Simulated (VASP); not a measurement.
A run of VASP 6.6.1 is set up as follows.

The input POSCAR:

```
HgTe
1.0
   -3.0456030000      3.0456030000      1.5594100000
    3.0456030000     -3.0456030000      1.5594100000
    3.0456030000      3.0456030000     -1.5594100000
Hg Te
1 1
Direct
    0.7500000000      0.2500000000      0.5000000000
    0.0000000000      0.0000000000      0.0000000000
```

INCAR.step1

```
SYSTEM = HgTe
PREC = Accurate ; ENCUT = 520
EDIFF = 1E-5 ; ISMEAR = -1
SIGMA = 0.05 ; LREAL = .FALSE.
LASPH = .TRUE. ; NELM = 150
ALGO = Normal ; ISIF = 2
LWAVE = .TRUE. ; LCHARG = .FALSE.
LNONCOLLINEAR = .TRUE. ; MAGMOM = 0 0 0 0 0 0
LORBIT = 11 ; LSORBIT = .TRUE.
GGA_COMPAT = .FALSE. ; LORBMOM = .TRUE.
GGA = PE ; NBANDS = 30
KPAR = 2
```

The input INCAR.step2:

```
SYSTEM = HgTe
PREC = Accurate ; ENCUT = 520
EDIFF = 1E-6 ; ISMEAR = -1
SIGMA = 0.05 ; LREAL = .FALSE.
LASPH = .TRUE. ; NELM = 150
ALGO = Normal ; ISIF = 2
LWAVE = .FALSE. ; LCHARG = .FALSE.
LNONCOLLINEAR = .TRUE. ; MAGMOM = 0 0 0 0 0 0
LORBIT = 11 ; LSORBIT = .TRUE.
GGA_COMPAT = .FALSE. ; LORBMOM = .TRUE.
GGA = PE ; LHFCALC = .TRUE.
HFSCREEN = 0.2079 ; PRECFOCK = Normal
ISTART = 1 ; NBANDS = 30
KPAR = 2
```

The input KPOINTS:

```
Automatic mesh
0
G
  4 4 4
  0 0 0
```

Potentials or basis: VASP PAW PBE potentials, release 64 (Hg, Te).

The run is started by

```bash
$ cat potpaw_PBE.64/Hg/POTCAR potpaw_PBE.64/Te/POTCAR > POTCAR
$ cp INCAR.step1 INCAR
$ mpirun -np 2 vasp_ncl > vasp.out
$ cp INCAR.step2 INCAR
$ mpirun -np 2 vasp_ncl > vasp.out
```

Problem. Predict the pressure.

Solution. -2.5 GPa.

Problem. What does it give for the net moment?

Solution. 0.00 μB per cell.

Moments on the atoms (μB; x, y, z):
```
Hg  0.00 0.00 0.00
Te  0.00 0.00 0.00
```

Caveat: the k points lie up to 0.57 Å⁻¹ apart; the PAW data sets were made with another functional, which shifts forces and pressure a little.

The HSE06 single point with spin-orbit coupling behind this (2 atoms in its input) took 87 min on 2 MPI ranks of Intel Xeon Platinum 8259CL (Skylake/Cascade Lake). The host was shared, so the time is rough.
